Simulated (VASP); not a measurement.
TiGe4W, 6 atoms in the cell. It takes space group F-43m (No. 216, cubic). Conventional cell: a = 7.448 Å, b = 7.448 Å, c = 7.448 Å, α = 90.00°, β = 90.00°, γ = 90.00°. Within 4.1 Å of Ti (site symmetry -43m) lie 12 Ge at 3.09 Å and 4 W at 3.23 Å. Ge (site symmetry 3m) has 6 Ge at 2.63 to 2.64 Å and 3 Ti at 3.09 Å and 3 W at 3.09 Å within 3.5 Å. W (site symmetry -43m) has 12 Ge at 3.09 Å and 4 Ti at 3.23 Å within 4.1 Å. The cell was generated, and may not be a known phase.

```yaml
Program: VASP 6.6.1
Task: single point
Functional: PBE
Potentials_or_basis: VASP PAW PBE potentials, release 64 (Ti_sv, Ge_d, W_sv)
Cutoff: 500 eV
k_mesh: 4 × 4 × 4
Occupations: gaussian, width 0.2 eV
Spin: no spin polarisation
Dipole_correction: no
Further_INCAR_settings: ALGO = Normal; EDIFF = 1e-06; NBANDS = 50
```

Potentials or basis: VASP PAW PBE potentials, release 64 (Ti_sv, Ge_d, W_sv).

Command:

```bash
$ cat potpaw_PBE.64/Ti_sv/POTCAR potpaw_PBE.64/Ge_d/POTCAR potpaw_PBE.64/W_sv/POTCAR > POTCAR
$ mpirun -np 1 vasp_std > vasp.out
```

Hardware: 1 thread of Intel Xeon 8481C (shared host).

How long does it take, and how much memory?

Wall time 49 s on 1 thread of Intel Xeon 8481C, on a shared host, peak memory 0.26 GiB. Counts: scf iterations 16, k points 8.
